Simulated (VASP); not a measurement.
# Si3N4 in VASP: a series of runs, part 3 of 3

VASP 6.6.1.

**4. Relaxation of the atoms, PBE (z stretched by +1 %)**

File INCAR:

```
PREC = Accurate
ENCUT = 520
EDIFF = 1E-6
ISMEAR = -1
SIGMA = 0.02
LREAL = False
LASPH = True
NELM = 100
ALGO = Normal
ISIF = 2
LWAVE = False
LCHARG = False
GGA = PE
IBRION = 2
NSW = 80
EDIFFG = -0.02
```

File KPOINTS:

```
regular mesh
0
Gamma
  4 4 9
```

File POSCAR:

```
Si3N4
1.0
    7.5950000000      0.0000000000      0.0000000000
   -3.7975000000      6.5774629417      0.0000000000
    0.0000000000      0.0000000000      2.9313230000
Si N
6 8
Direct
    0.7673199105      0.1735618873      0.3256358181
    0.5937580233      0.7673199105      0.8256358181
    0.8264381127      0.5937580233      0.3256358181
    0.2326800895      0.8264381127      0.8256358181
    0.4062419767      0.2326800895      0.3256358181
    0.1735618873      0.4062419767      0.8256358181
    0.0293608823      0.3297475823      0.3256531517
    0.6996133000      0.0293608823      0.8256531517
    0.6702524177      0.6996133000      0.3256531517
    0.9706391177      0.6702524177      0.8256531517
    0.3003867000      0.9706391177      0.3256531517
    0.3297475823      0.3003867000      0.8256531517
    0.3333333333      0.6666666667     -0.1744669093
    0.6666666667      0.3333333333      0.3255330907
```

Potentials or basis: VASP PAW PBE potentials, release 64 (Si, N).

On the command line:

```console
cat potpaw_PBE.64/Si/POTCAR potpaw_PBE.64/N/POTCAR > POTCAR
mpirun -np 1 vasp_std > vasp.out
```

OUTCAR:

```text
PREC = Accurate
   ENCUT = 520
   EDIFF = 1E-6
   ISMEAR = -1
   LREAL = False
   LASPH = True
   NELM = 100
   ISIF = 2
   GGA = PE
   IBRION = 2
   NSW = 80
   EDIFFG = -0.02

 ion  position               nearest neighbor table
   1  0.767  0.174  0.326-  14 1.73   7 1.73   8 1.75   8 1.75   3 2.99   5 2.99   6 3.06   6 3.06
                             2 3.06   2 3.06
   2  0.594  0.767  0.826-  13 1.73   8 1.73   9 1.75   9 1.75   6 2.99   4 2.99   3 3.06   3 3.06
                             1 3.06   1 3.06
   3  0.826  0.594  0.326-  14 1.73   9 1.73  10 1.75  10 1.75   1 2.99   5 2.99   2 3.06   2 3.06
                             4 3.06   4 3.06
   4  0.233  0.826  0.826-  13 1.73  10 1.73  11 1.75  11 1.75   6 2.99   2 2.99   3 3.06   3 3.06
                             5 3.06   5 3.06
   5  0.406  0.233  0.326-  14 1.73  11 1.73  12 1.75  12 1.75   3 2.99   1 2.99   6 3.06   6 3.06
                             4 3.06   4 3.06
   6  0.174  0.406  0.826-  13 1.73  12 1.73   7 1.75   7 1.75   4 2.99   2 2.99   5 3.06   5 3.06
                             1 3.06   1 3.06
   7  0.029  0.330  0.326-   1 1.73   6 1.75   6 1.75
   8  0.700  0.029  0.826-   2 1.73   1 1.75   1 1.75
   9  0.670  0.700  0.326-   3 1.73   2 1.75   2 1.75
  10  0.971  0.670  0.826-   4 1.73   3 1.75   3 1.75
  11  0.300  0.971  0.326-   5 1.73   4 1.75   4 1.75
  12  0.330  0.300  0.826-   6 1.73   5 1.75   5 1.75
  13  0.333  0.667  0.826-   4 1.73   6 1.73   2 1.73
  14  0.667  0.333  0.326-   1 1.73   3 1.73   5 1.73

  LATTYP: Found a hexagonal cell.
 ALAT       =     7.5950000000
[... 197 lines left out ...]
 Free energy of the ion-electron system (eV)
  ---------------------------------------------------
  ext. energy  EPLUGINS =         0.00000000
  ---------------------------------------------------
  free energy    TOTEN  =      -114.50059798 eV

  energy without entropy =     -114.50059798  energy(sigma->0) =     -114.50059798

------------------------ aborting loop because EDIFF is reached ----------------------------------------

  FORCE on cell =-STRESS in cart. coord.  units (eV):
  Direction    XX          YY          ZZ          XY          YZ          ZX
  --------------------------------------------------------------------------------------
  -------------------------------------------------------------------------------------
  Total        4.7807429      4.7807429     -0.0524672     -0.0000000      0.0000000      0.0000000
  in kB       52.3065533     52.3065533     -0.5740485     -0.0000004      0.0000000      0.0000000
  external PRESSURE =      34.6796861 kB  Pullay stress =       0.0000000 kB
[... 275 lines left out ...]
--------------------------------------- Ionic step        7  -------------------------------------------

 number of electron      63.9999999 magnetization

 Free energy of the ion-electron system (eV)
  ---------------------------------------------------
  ext. energy  EPLUGINS =         0.00000000
  ---------------------------------------------------
  free energy    TOTEN  =      -114.50460144 eV

  energy without entropy =     -114.50460144  energy(sigma->0) =     -114.50460144

 E-fermi :   7.1495     XC(G=0): -10.7851

 val. band max:        6.6973686029   @ k =   0.0000   0.0000   0.2222
 cond. band min:      10.8578097084   @ k =   0.0000   0.0000   0.0000
 fundamental gap:      4.1604411055
 Fermi energy:         7.1494903335

 k-point     1 :       0.0000    0.0000    0.0000
  band No.  band energies     occupation
      1     -11.4634      2.00000
      2      -9.9993      2.00000
      3      -9.9993      2.00000
      4      -9.3579      2.00000
      5      -9.2225      2.00000
      6      -9.2225      2.00000
[... 890 lines left out ...]
  FREE ENERGIE OF THE ION-ELECTRON SYSTEM (eV)
  ---------------------------------------------------
  free  energy   TOTEN  =      -114.5046014426 eV

  energy  without entropy=     -114.5046014426  energy(sigma->0) =     -114.50460144

 reached required accuracy - stopping structural energy minimisation
```

OSZICAR:

```text
N       E                     dE             d eps       ncg     rms          rms(c)
DAV:   1     0.312025194368E+03    0.31203E+03   -0.32215E+04  1600   0.148E+03
DAV:   2    -0.106050466105E+03   -0.41808E+03   -0.40216E+03  2072   0.304E+02
DAV:   3    -0.130689312348E+03   -0.24639E+02   -0.24492E+02  1920   0.816E+01
[... 53 lines left out ...]
DAV:   5    -0.114504599445E+03    0.41156E-06   -0.16054E-06  1312   0.978E-03
   6 F= -.11450460E+03 E0= -.11450460E+03  d E =-.989262E-04
       N       E                     dE             d eps       ncg     rms          rms(c)
DAV:   1    -0.114504601051E+03   -0.11947E-05   -0.16701E-04  1680   0.723E-02    0.384E-03
DAV:   2    -0.114504601443E+03   -0.39149E-06   -0.46226E-06  1784   0.117E-02
   7 F= -.11450460E+03 E0= -.11450460E+03  d E =-.100924E-03
```

Wall time 10 min (1 thread of Intel Xeon 8481C, shared host); peak memory 0.3 GiB.

What came out:

```
Free energy                  : -114.5046 eV
Energy gained by relaxing    : 0.3 meV/atom
Ionic steps                  : 7
Pressure after relaxing      : 3.5 GPa
Largest force after relaxing : 0.018 eV/Å
Band gap on the k mesh       : 4.16 eV (least direct gap 4.39 eV)
```

Forces on the atoms (eV/Å):
```
Si  -0.012  0.013  0.001
Si  -0.018 -0.004  0.001
Si  -0.005 -0.017  0.001
Si   0.012 -0.013  0.001
Si   0.018  0.004  0.001
Si   0.005  0.017  0.001
N    0.013  0.013 -0.001
N   -0.005  0.017 -0.001
N   -0.017  0.005 -0.001
N   -0.013 -0.013 -0.001
N    0.005 -0.017 -0.001
N    0.017 -0.005 -0.001
N    0.000  0.000  0.000
N    0.000  0.000  0.000
```

The path:
```csv
step,energy change (eV),largest force (eV/Å),pressure (GPa)
1,0.0000,0.1777,3.47
2,0.0061,0.3313,3.44
3,-0.0033,0.0408,3.45
4,-0.0037,0.0217,3.46
5,-0.0039,0.0239,3.48
6,-0.0040,0.0218,3.50
7,-0.0040,0.0180,3.50
```

Final structure:
```
Si N
1.0
     7.59500    0.00000    0.00000
    -3.79750    6.57746    0.00000
     0.00000    0.00000    2.93132
Si N
6 8
Cartesian
  5.1721 1.1401 0.9545
  1.5987 5.0492 2.4202
  4.0216 3.9091 0.9545
  -1.3746 5.4373 2.4202
  2.1988 1.5283 0.9545
  -0.2241 2.6684 2.4202
  -1.0225 2.1674 0.9545
  5.2068 0.1982 2.4202
  2.4318 4.6083 0.9545
  4.8200 4.4101 2.4202
  -1.4093 6.3793 0.9545
  1.3657 1.9692 2.4202
  0.0000 4.3850 2.4202
  3.7975 2.1925 0.9545
```

Caveat: the cell differs from its parent crystal (z stretched by +1 %). A k mesh can miss the band edges.

**5. Relaxation of the atoms, PBE (10.15 Å³/atom)**

This run uses another cell than the first one, of 10.15 Å³/atom.

File INCAR:

```
SYSTEM = Si3N4
ALGO     = Normal         ! electronic algorithm
EDIFF    = 1E-7           ! SCF threshold, eV
EDIFFG   = -0.02          ! ionic threshold
ENCUT    = 520            ! plane-wave cutoff, eV
GGA      = PE             ! functional
IBRION   = 2              ! ionic algorithm
ISIF     = 2              ! what is computed and relaxed
ISMEAR   = -1             ! smearing method
KPAR     = 4            
LASPH    = .TRUE.         ! aspherical terms in the spheres
LCHARG   = .FALSE.        ! write CHGCAR
LREAL    = .FALSE.        ! projectors in reciprocal space
LWAVE    = .FALSE.        ! write WAVECAR
NELM     = 80             ! most SCF steps
NSW      = 80             ! ionic steps
PREC     = Accurate       ! precision mode
SIGMA    = 0.02           ! smearing width, eV
```

File KPOINTS:

```
k-points
0
G
  4 4 10
  0 0 0
```

File POSCAR:

```
Si3N4
1.0
    7.5440253097      0.0000000000      0.0000000000
   -3.7720126549      6.5333175650      0.0000000000
    0.0000000000      0.0000000000      2.8828208896
Si N
6 8
Direct
    0.7673199111      0.1735618873      0.3256358183
    0.5937580238      0.7673199111      0.8256358183
    0.8264381127      0.5937580238      0.3256358183
    0.2326800889      0.8264381127      0.8256358183
    0.4062419762      0.2326800889      0.3256358183
    0.1735618873      0.4062419762      0.8256358183
    0.0293608826      0.3297475828      0.3256531520
    0.6996132998      0.0293608826      0.8256531520
    0.6702524172      0.6996132998      0.3256531520
    0.9706391174      0.6702524172      0.8256531520
    0.3003867002      0.9706391174      0.3256531520
    0.3297475828      0.3003867002      0.8256531520
    0.3333333333      0.6666666667     -0.1744669108
    0.6666666667      0.3333333333      0.3255330892
```

On the command line:

```console
cat potpaw_PBE.64/Si/POTCAR potpaw_PBE.64/N/POTCAR > POTCAR
mpirun -np 4 vasp_std > vasp.out
```

Run time: 5.7 min. Hardware: 4 MPI ranks of Oxide Virtual Turin-like, shared host; peak memory 0.29 GiB.

The run converged. Its results:

```
Free energy                  : -114.3103 eV
Energy gained by relaxing    : 0.1 meV/atom
Ionic steps                  : 8
Pressure after relaxing      : 11.6 GPa
Largest force after relaxing : 0.015 eV/Å
Band gap on the k mesh       : 4.43 eV (least direct gap 4.62 eV)
```

Forces on the atoms (eV/Å):
```
Si   0.000  0.004  0.000
Si  -0.004  0.002  0.000
Si  -0.004 -0.002  0.000
Si   0.000 -0.004  0.000
Si   0.004 -0.002  0.000
Si   0.004  0.002  0.000
N   -0.011  0.010  0.000
N   -0.014 -0.005  0.000
N   -0.003 -0.015  0.000
N    0.011 -0.010  0.000
N    0.014  0.005  0.000
N    0.003  0.015  0.000
N    0.000  0.000 -0.001
N    0.000  0.000 -0.001
```

Stress tensor (GPa, compression positive):
```
11.43  0.00  0.00
 0.00 11.43  0.00
 0.00  0.00 11.91
```

Step by step:
| step | energy change (eV) | largest force (eV/Å) | pressure (GPa) |
| --- | --- | --- | --- |
| 1 | 0.0000 | 0.0356 | 11.75 |
| 2 | -0.0004 | 0.0402 | 11.72 |
| 3 | -0.0004 | 0.0602 | 11.71 |
| 4 | -0.0006 | 0.0537 | 11.69 |
| 5 | -0.0011 | 0.0352 | 11.65 |
| 6 | -0.0013 | 0.0387 | 11.58 |
| 7 | -0.0013 | 0.0275 | 11.60 |
| 8 | -0.0014 | 0.0152 | 11.59 |

Final structure:
```xyz
14
Lattice="7.5440 0.0000 0.0000 -3.7720 6.5333 0.0000 0.0000 0.0000 2.8828" Properties=species:S:1:pos:R:3 pbc="T T T"
Si    5.1297    1.1263    0.9387
Si    1.5894    5.0056    2.3801
Si    4.0037    3.8793    0.9387
Si   -1.3577    5.4070    2.3801
Si    2.1826    1.5277    0.9387
Si   -0.2317    2.6540    2.3801
N    -1.0286    2.1508    0.9387
N     5.1671    0.1846    2.3801
N     2.4237    4.5672    0.9387
N     4.8006    4.3826    2.3801
N    -1.3951    6.3487    0.9387
N     1.3483    1.9661    2.3801
N     0.0000    4.3555    2.3803
N     3.7720    2.1778    0.9389
```

Levels at points of the mesh, in eV from the valence-band top:
| k point | band 30 | band 31 | band 32 | band 33 | band 34 | band 35 |
| --- | --- | --- | --- | --- | --- | --- |
| (0.00, 0.00, 0.00) | -0.47 | -0.37 | -0.19 | 4.43 | 4.93 | 5.06 |
| (0.50, 0.00, 0.00) | -0.78 | -0.33 | -0.25 | 4.78 | 4.86 | 5.00 |
| (0.00, 0.00, 0.50) | -1.65 | -1.40 | -1.40 | 4.80 | 4.80 | 4.80 |
| (0.50, 0.00, 0.50) | -1.53 | -1.08 | -1.08 | 4.92 | 4.92 | 5.97 |

A k mesh can miss the band edges.

**6. Overview**

```tsv
cell	k mesh	gap on the mesh (eV)	pressure (GPa)	largest force (eV/Å)
atoms relaxed from a = 7.595, b = 7.595, c = 2.960 Å, angles 90.0, 90.0, 120.0°, 14 atoms	4 × 4 × 10	3.94	1.0	0.02
atoms relaxed from a = 7.595, b = 7.595, c = 2.931 Å, angles 90.0, 90.0, 120.0°, 14 atoms	4 × 4 × 9	4.16	3.5	0.02
atoms relaxed from a = 7.544, b = 7.544, c = 2.883 Å, angles 90.0, 90.0, 120.0°, 14 atoms	4 × 4 × 10	4.43	11.6	0.02
```

Alike in all rows: task relaxation of the atoms; level PBE; potentials or basis VASP PAW PBE potentials, release 64 (Si, N); no spin polarisation; cutoff (eV) 520; smearing fermi-dirac 0.02 eV.

Absolute energies hang on the potentials; compare differences alone.
